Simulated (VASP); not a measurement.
# H7C2Cl in VASP: further runs

H7C2Cl is run at these levels: r2SCAN; tasks: single point.

Everything below comes from runs of VASP 6.6.1. Logs are shortened: lines on timing, memory, paths and dates and some standing lists are left out, and cuts for length are marked.

**1. The cell of the first run**

The cell holds a disordered packing, 30 atoms: a = 7.785 Å, b = 7.785 Å, c = 7.785 Å, α = 90.00°, β = 90.00°, γ = 90.00°.

**2. Single point, r2SCAN**

Contents of POSCAR:

```
H7C2Cl
1.0
    7.7854430000      0.0000000000      0.0000000000
    0.0000000000      7.7854430000      0.0000000000
    0.0000000000      0.0000000000      7.7854430000
C H Cl
6 21 3
Direct
    0.6244474463      0.4194109442      0.1564715071
    0.8069675675      0.4830039858      0.1747748972
    0.7961782008     -0.0269734169      0.7087201075
    0.7309153763      0.1033467203      0.5706675908
    0.3584510220      0.1154462244      0.9980164263
    0.2216187313     -0.0193566378      0.9661364164
    0.6008906622      0.3189927664      0.2464728083
    0.5364755737      0.5279083027      0.1906378353
    0.5916940115      0.3763305441      0.0306340949
    0.8255406918      0.5901141399      0.0832451024
    0.8165880863      0.5448501774      0.3006636873
    0.9032498215      0.3829069200      0.1599395179
    0.6876423089     -0.0417060404      0.7945212623
    0.8289958580     -0.1525924729      0.6489418778
    0.8967376680      0.0306469394      0.7799042392
    0.8353795667      0.1351368188      0.4751945393
    0.6265667862      0.0352966427      0.4901712080
    0.6758125389      0.2103284296      0.6293925728
    0.3940173989      0.1679673205      0.8709074101
    0.3217286415      0.2280666624      1.0806706825
    0.4800112209      0.0675619872      1.0485466273
    0.1704334615     -0.0644407775      1.0879791940
    0.1266851482      0.0399335015      0.8837390499
    0.2832208777     -0.1150095120      0.8861923464
    0.1581541346      0.6961838909      0.3420999935
    0.8402219373      0.9207953870      0.0128958622
    0.3448872466      0.6195665423      0.7700653643
    0.2322668087      0.8042573814      0.4288644847
    0.7972186040      0.9471137352      0.1702151053
    0.4745137817      0.5372077093      0.7143203026
```

Contents of INCAR.step1:

```
  PREC = Accurate
  ENCUT = 580
  ISMEAR = -1
  SIGMA = 0.05
  LREAL = F
  LASPH = T
  NELM = 120
  NBANDS = 54
  GGA = PE
  ALGO = Normal
  EDIFF = 1E-5
  LWAVE = T
  LCHARG = F
  GGA_COMPAT = F
```

Contents of INCAR.step2:

```
  PREC = Accurate
  ENCUT = 580
  EDIFF = 1E-6
  ISMEAR = -1
  SIGMA = 0.05
  LREAL = F
  LASPH = T
  NELM = 120
  ALGO = Normal
  ISIF = 2
  LWAVE = F
  LCHARG = F
  METAGGA = R2SCAN
  LMIXTAU = T
  NBANDS = 54
  ISTART = 1
  GGA_COMPAT = F
```

Contents of KPOINTS:

```
Automatic mesh
0
Gamma
  1 1 1
```

Potentials or basis: VASP PAW PBE potentials, release 64 (C, H, Cl).

Run with:

```console
cat potpaw_PBE.64/C/POTCAR potpaw_PBE.64/H/POTCAR potpaw_PBE.64/Cl/POTCAR > POTCAR
cp INCAR.step1 INCAR
mpirun -np 1 vasp_gam > vasp.out
cp INCAR.step2 INCAR
mpirun -np 1 vasp_gam > vasp.out
```

OUTCAR:

```text
PREC = Accurate
   ENCUT = 580
   EDIFF = 1E-6
   ISMEAR = -1
   LREAL = F
   LASPH = T
   NELM = 120
   ISIF = 2
   METAGGA = R2SCAN
   ISTART = 1

 ion  position               nearest neighbor table
   1  0.624  0.419  0.156-   7 1.07   9 1.07   8 1.12   2 1.51
   2  0.807  0.483  0.175-  12 1.09  11 1.09  10 1.11   1 1.51
   3  0.796  0.973  0.709-  15 1.06  13 1.08  14 1.11   4 1.56
   4  0.731  0.103  0.571-  18 1.04  16 1.13  17 1.15   3 1.56
   5  0.358  0.115  0.998-  21 1.09  19 1.11  20 1.12   6 1.52
   6  0.222  0.981  0.966-  23 1.08  24 1.08  22 1.09   5 1.52
   7  0.601  0.319  0.246-   1 1.07
   8  0.536  0.528  0.191-   1 1.12
   9  0.592  0.376  0.031-   1 1.07
  10  0.826  0.590  0.083-   2 1.11
  11  0.817  0.545  0.301-   2 1.09
  12  0.903  0.383  0.160-   2 1.09
[... 16 lines left out ...]
  29  0.797  0.947  0.170-  26 1.29
  30  0.475  0.537  0.714-  27 1.27

  LATTYP: Found a simple cubic cell.
 ALAT       =     7.7854430000

  Lattice vectors:

 A1 = (   7.7854430000,   0.0000000000,   0.0000000000)
 A2 = (   0.0000000000,   7.7854430000,   0.0000000000)
 A3 = (   0.0000000000,   0.0000000000,   7.7854430000)

Analysis of symmetry for initial positions (statically):
=====================================================================
 Subroutine PRICEL returns:
 Original cell was already a primitive cell.

 Routine SETGRP: Setting up the symmetry group for a
 simple cubic supercell.

 Subroutine GETGRP returns: Found  1 space group operations
 (whereof  1 operations were pure point group operations)
 out of a pool of 48 trial point group operations.

The static configuration has the point symmetry C_1 .

Analysis of symmetry for dynamics (positions and initial velocities):
=====================================================================
 Subroutine PRICEL returns:
 Original cell was already a primitive cell.

 Routine SETGRP: Setting up the symmetry group for a
 simple cubic supercell.

 Subroutine GETGRP returns: Found  1 space group operations
 (whereof  1 operations were pure point group operations)
 out of a pool of 48 trial point group operations.

The dynamic configuration has the point symmetry C_1 .

 Subroutine INISYM returns: Found  1 space group operations
 (whereof  1 operations are pure point group operations),
 and found     1 'primitive' translations

----------------------------------------------------------------------------------------

                                     Primitive cell

  volume of cell :     471.9000

  direct lattice vectors                    reciprocal lattice vectors
     7.785443000  0.000000000  0.000000000     0.128444843  0.000000000  0.000000000
     0.000000000  7.785443000  0.000000000     0.000000000  0.128444843  0.000000000
     0.000000000  0.000000000  7.785443000     0.000000000  0.000000000  0.128444843

  length of vectors
     7.785443000  7.785443000  7.785443000     0.128444843  0.128444843  0.128444843

  position of ions in fractional coordinates (direct lattice)
     0.624447446  0.419410944  0.156471507
     0.806967568  0.483003986  0.174774897
     0.796178201  0.973026583  0.708720107
     0.730915376  0.103346720  0.570667591
     0.358451022  0.115446224  0.998016426
     0.221618731  0.980643362  0.966136416
[... 22 lines left out ...]
     0.797218604  0.947113735  0.170215105
     0.474513782  0.537207709  0.714320303

  ion indices of the primitive-cell ions
   primitive index   ion index
                 1           1
                 2           2
                 3           3
                 4           4
                 5           5
                 6           6
[... 22 lines left out ...]
                29          29
                30          30

----------------------------------------------------------------------------------------

 KPOINTS: Automatic mesh

Automatic generation of k-mesh.
 Grid dimensions read from file:
 generate k-points for:    1    1    1

 Generating k-lattice:

  Cartesian coordinates                     Fractional coordinates (reciprocal lattice)
     0.128444843  0.000000000  0.000000000     1.000000000  0.000000000  0.000000000
     0.000000000  0.128444843  0.000000000     0.000000000  1.000000000  0.000000000
     0.000000000  0.000000000  0.128444843     0.000000000  0.000000000  1.000000000

  Length of vectors
     0.128444843  0.128444843  0.128444843

  Shift w.r.t. Gamma in fractional coordinates (k-lattice)
     0.000000000  0.000000000  0.000000000

 Subroutine IBZKPT returns following result:
 ===========================================

 Found      1 irreducible k-points:

 Following reciprocal coordinates:
            Coordinates               Weight
  0.000000  0.000000  0.000000      1.000000
   k-points           NKPTS =      1   k-points in BZ     NKDIM =      1   number of bands    NBANDS=     54
   number of dos      NEDOS =    301   number of ions     NIONS =     30
   total plane-waves  NPLWV = 262144
   dimension x,y,z NGX =    64 NGY =   64 NGZ =   64
   dimension x,y,z NGXF=   128 NGYF=  128 NGZF=  128
   ions per type =               6  21   3
   NGX,Y,Z   is equivalent  to a cutoff of  13.67, 13.67, 13.67 a.u.
   NGXF,Y,Z  is equivalent  to a cutoff of  27.33, 27.33, 27.33 a.u.
 SYSTEM =  unknown system
   PREC   = accura    normal or accurate (medium, high low for compatibility)
   ISTART =      1    job   : 0-new  1-cont  2-samecut
   ICHARG =      0    charge: 1-file 2-atom 10-const
   ISPIN  =      1    spin polarized calculation?
   LNONCOLLINEAR =      F non collinear calculations
   LSORBIT =      F    spin-orbit coupling
   LASPH  =      T    aspherical Exc in radial PAW
   ENCUT  =  580.0 eV  42.63 Ry    6.53 a.u.  15.29 15.29 15.29*2*pi/ulx,y,z
   NELM   =    120;   NELMIN=  2; NELMDL=  0     # of ELM steps
   EDIFF  = 0.1E-05   stopping-criterion for ELM
   LREAL  =      F    real-space projection
   EDIFFG = 0.1E-04   stopping-criterion for IOM
   NSW    =      0    number of steps for IOM
   IBRION =     -1    ionic relax: 0-MD 1-quasi-New 2-CG
   NFREE  =      0    steps in history (QN), initial steepest desc. (CG)
   ISIF   =      2    stress and relaxation
   ISYM   =      2    0-nonsym 1-usesym 2-fastsym
   POTIM  = 0.5000    time-step for ionic-motion
   TEBEG  =    0.0;   TEEND  =   0.0 temperature during run
   PSTRESS=    0.0 pullay stress
   NELECT =      66.0000    total number of electrons
   NUPDOWN=      -1.0000    fix difference up-down
   EMIN   =  10.00;   EMAX   =-10.00  energy-range for DOS
   EFERMI =   0.00;   METHOD = LEGACY
   ISMEAR =    -1;   SIGMA  =   0.05  broadening in eV -4-tet -1-fermi 0-gaus
   EFERMI_NEDOS =   21; number of points for ismear=-14 and -15
   IALGO  =     38    algorithm
   IMIX   =      4    mixing-type and parameters
     AMIX     =   0.40;   BMIX     =  1.00
     AMIX_MAG =   1.60;   BMIX_MAG =  1.00
  volume/ion in A,a.u.               =      15.73       106.15
  Fermi-wavevector in a.u.,A,eV,Ry     =   0.849779  1.605850  9.825105  0.722125
  Thomas-Fermi vector in A             =   1.965654
   LORBIT       =      0    0 simple, 1 ext, 2 COOP (PROOUT), +10 PAW based schemes
   METAGGA = R2SCAN    functional components
   LHFCALC =     F    Hartree Fock is set to
   AEXX    =    0.0000 exact exchange contribution
   IVDW    =     0    specifies the selected vdW correction
   LEPSILON=     F    determine dielectric tensor
   LRPA    =     F    only Hartree local field effects (RPA)
 non-spin polarized calculation
  energy-cutoff  :      580.00
  volume of cell :      471.90
 maximum number of plane-waves:      7470
 NGX is ok and might be reduce to    64

 number of electron      66.0000001 magnetization

 Free energy of the ion-electron system (eV)
  ---------------------------------------------------
  ext. energy  EPLUGINS =         0.00000000
  ---------------------------------------------------
  free energy    TOTEN  =      -157.77954354 eV

  energy without entropy =     -157.77954354  energy(sigma->0) =     -157.77954354

 E-fermi :  -3.8822     XC(G=0):  -5.6531

 val. band max:       -5.1652574649   @ k =   0.0000   0.0000   0.0000
 cond. band min:       1.3879752660   @ k =   0.0000   0.0000   0.0000
 fundamental gap:      6.5532327308
 Fermi energy:        -3.8821520766

 k-point     1 :       0.0000    0.0000    0.0000
  band No.  band energies     occupation
      1     -19.7475      2.00000
      2     -19.4398      2.00000
      3     -19.3061      2.00000
      4     -17.0730      2.00000
      5     -16.9782      2.00000
      6     -16.8646      2.00000
[... 37 lines left out ...]
     44       4.7142      0.00000
     45       4.9352      0.00000
 [bands above 45 left out]

------------------------ aborting loop because EDIFF is reached ----------------------------------------

  FORCE on cell =-STRESS in cart. coord.  units (eV):
  Direction    XX          YY          ZZ          XY          YZ          ZX
  --------------------------------------------------------------------------------------
  -------------------------------------------------------------------------------------
  Total        2.2898827      2.0047304      0.2105624      1.7914112     -0.0230145      1.3968454
  in kB        7.7745243      6.8063860      0.7148936      6.0821325     -0.0781380      4.7425176
  external PRESSURE =       5.0986013 kB  Pullay stress =       0.0000000 kB

 VOLUME and BASIS-vectors are now :
 -----------------------------------------------------------------------------
  energy-cutoff  :      580.00
  volume of cell :      471.90
      direct lattice vectors                 reciprocal lattice vectors
     7.785443000  0.000000000  0.000000000     0.128444843  0.000000000  0.000000000
     0.000000000  7.785443000  0.000000000     0.000000000  0.128444843  0.000000000
     0.000000000  0.000000000  7.785443000     0.000000000  0.000000000  0.128444843

 POSITION                                       TOTAL-FORCE (eV/Angst)
 -----------------------------------------------------------------------------------
      4.86160      3.26530      1.21820        -0.302900      1.298029      0.631358
      6.28260      3.76040      1.36070        -0.281139      1.055536     -0.203717
      6.19860      7.57544      5.51770        -1.436734      0.094532     -1.617872
      5.69050      0.80460      4.44290         0.636281     -3.066209     -2.099433
      2.79070      0.89880      7.77000         0.571344      1.344390     -0.343815
      1.72540      7.63474      7.52180         0.661973      0.814658      0.185316
[... 22 lines left out ...]
      6.20670      7.37370      1.32520         0.024829      0.080169     -0.065415
      3.69430      4.18240      5.56130         0.174245     -0.076793     -0.059296
 -----------------------------------------------------------------------------------
    total drift:                               -0.001693     -0.001072      0.000686

  FREE ENERGIE OF THE ION-ELECTRON SYSTEM (eV)
  ---------------------------------------------------
  free  energy   TOTEN  =      -157.7795435392 eV

  energy  without entropy=     -157.7795435392  energy(sigma->0) =     -157.77954354
```

Wall time 4.3 min (1 thread of Intel Xeon 8481C, shared host); peak memory 0.6 GiB.

What came out:

```
Free energy   : -157.7795 eV
Pressure      : 0.5 GPa
Largest force : 3.770 eV/Å
```

Forces in eV/Å, atoms in the order of the input:
```
C   -0.303  1.298  0.631
C   -0.281  1.056 -0.204
C   -1.437  0.095 -1.618
C    0.636 -3.066 -2.099
C    0.571  1.344 -0.344
C    0.662  0.815  0.185
H   -0.280 -0.777  0.532
H    0.299 -0.607 -0.272
H   -0.049 -0.273 -0.711
H    0.330 -0.548  0.106
H    0.352 -0.225  0.083
H    0.102  0.032 -0.056
H   -0.193 -0.452  0.336
H    0.074  0.694  0.513
H    1.063  0.176  0.436
H   -0.762  0.067  0.883
H    1.023  0.836  0.914
H   -0.539  1.610  0.570
H   -0.063  0.181  0.346
H   -0.054 -0.894 -0.546
H   -0.194 -0.305  0.281
H   -0.211 -0.393 -0.305
H   -0.553 -0.063  0.176
H   -0.122 -0.731  0.154
H   -0.948 -1.340 -1.071
H   -0.072  0.026  0.107
H   -0.128  0.066  0.029
Cl   0.877  1.374  1.070
Cl   0.025  0.080 -0.065
Cl   0.174 -0.077 -0.059
```

Levels at points of the mesh, in eV from the Fermi level:
```csv
k point,band 30,band 31,band 32,band 33,band 34,band 35,band 36,band 37
"(0.00, 0.00, 0.00)",-1.68,-1.46,-1.37,-1.28,5.27,6.42,6.63,7.00
```

Caveat: the k points lie up to 0.81 Å⁻¹ apart, too coarse for converged energies, forces and pressures; the PAW data sets were made with another functional, which shifts forces and pressure a little.

**3. Single point, r2SCAN**

Contents of POSCAR:

```
H7C2Cl
1.0
    7.7854430000      0.0000000000      0.0000000000
    0.0000000000      7.7854430000      0.0000000000
    0.0000000000      0.0000000000      7.7854430000
C H Cl
6 21 3
Direct
    0.6177940035      0.4171760040      0.1605303642
    0.8115915819      0.4471807192      0.1457335183
    0.7875467074     -0.0006165352      0.7120082955
    0.7585952399      0.0903095688      0.5408170094
    0.3411109683      0.1339551263      1.0049139143
    0.2355036187     -0.0286560444      0.9917354735
    0.5782329920      0.3304372018      0.2692203899
    0.5490374793      0.5315432918      0.1963921642
    0.5548174972      0.3815967826      0.0342433950
    0.8143274570      0.5803780209      0.1004053334
    0.8692247827      0.4468596071      0.2859182194
    0.8795902815      0.3485607691      0.0757696126
    0.6684526494      0.0040717015      0.7890238231
    0.7991195877     -0.1355093088      0.6758639168
    0.8956715758      0.0635545081      0.7659294404
    0.8543123365      0.0413977727      0.4508413972
    0.6331945401      0.0572221773      0.4789322843
    0.7691405614      0.2346173493      0.5389031812
    0.3823931406      0.1773437941      0.8793847698
    0.2756811655      0.2423111954      1.0735163047
    0.4612582739      0.0992236408      1.0844341163
    0.2015684913     -0.0770797500      1.1099946400
    0.1142388429     -0.0295294693      0.9167879079
    0.3083190000     -0.1350854409      0.9331774698
    0.1243089186      0.7216930366      0.3650273979
    0.9039562681      1.0203016065      0.0696941715
    0.3291527534      0.5247614041      0.6247043360
    0.2416689712      0.8179624461      0.4187558755
    0.8000829240      0.9385849977      0.1662590041
    0.4552727443      0.5346131235      0.7371706401
```

Contents of INCAR.step1:

```
ALGO = Normal
EDIFF = 1E-5
ENCUT = 580
GGA = PE
GGA_COMPAT = False
ISMEAR = -1
LASPH = True
LCHARG = False
LREAL = False
LWAVE = True
NBANDS = 54
NELM = 120
PREC = Accurate
SIGMA = 0.05
```

Contents of INCAR.step2:

```
ALGO = Normal
EDIFF = 1E-6
ENCUT = 580
GGA_COMPAT = False
ISIF = 2
ISMEAR = -1
ISTART = 1
LASPH = True
LCHARG = True
LELF = True
LMIXTAU = True
LREAL = False
LVHAR = True
LWAVE = False
METAGGA = R2SCAN
NBANDS = 54
NELM = 120
PREC = Accurate
SIGMA = 0.05
```

Contents of KPOINTS:

```
k-points
0
Gamma
  1 1 1
```

Potentials or basis: VASP PAW PBE potentials, release 64 (C, H, Cl).

Run with:

```console
cat potpaw_PBE.64/C/POTCAR potpaw_PBE.64/H/POTCAR potpaw_PBE.64/Cl/POTCAR > POTCAR
cp INCAR.step1 INCAR
mpirun -np 1 vasp_gam > vasp.out
cp INCAR.step2 INCAR
mpirun -np 1 vasp_gam > vasp.out
```

Wall time 4.2 min (1 thread of Intel Xeon 8481C, shared host); peak memory 0.62 GiB.

It converged, with:

```yaml
Free_energy: -157.2034 eV
Pressure: -0.3 GPa
Largest_force: 3.020 eV/Å
```

Forces on the atoms (eV/Å):
```
C   -0.998 -1.197 -0.033
C   -0.548  0.793  2.862
C   -2.038  0.137 -1.216
C   -0.502  0.605 -0.998
C    0.770 -0.305  1.350
C   -0.075 -0.398 -2.182
H    0.427 -0.064 -1.159
H    0.071  0.952  0.109
H    0.758 -0.120  1.246
H    1.091 -0.489 -0.451
H   -0.676  0.097 -1.980
H    0.127  0.176 -0.480
H    0.639  0.319  0.286
H    0.711 -0.093  0.572
H    0.693 -0.319  0.922
H    0.064  0.320  0.111
H    0.542  0.168  0.484
H   -0.132 -0.969  0.366
H    0.139  0.232 -0.157
H    0.305 -0.687 -0.464
H   -1.312  0.592 -0.983
H   -0.549 -0.564  2.221
H    0.483  0.623 -0.004
H    0.120  0.361 -0.052
H   -0.648 -0.416 -0.347
H    0.087 -0.020 -0.139
H    0.888  0.152  0.729
Cl   0.591  0.324  0.497
Cl  -0.188 -0.138 -0.322
Cl  -0.841 -0.073 -0.785
```

Stress tensor (GPa, compression positive):
```
-0.88  0.48 -1.04
 0.48 -0.07 -0.26
-1.04 -0.26  0.19
```

Levels at points of the mesh, in eV from the Fermi level:
| k point | band 29 | band 30 | band 31 | band 32 | band 33 | band 34 | band 35 | band 36 | band 37 | band 38 |
| --- | --- | --- | --- | --- | --- | --- | --- | --- | --- | --- |
| (0.00, 0.00, 0.00) | -1.59 | -1.59 | -1.50 | -1.32 | -1.23 | 4.97 | 5.97 | 6.25 | 7.06 | 7.26 |

Caveat: the k points lie up to 0.81 Å⁻¹ apart, too coarse for converged energies, forces and pressures; the atoms stand as in a frame of molecular dynamics; the PAW data sets were made with another functional, which shifts forces and pressure a little.
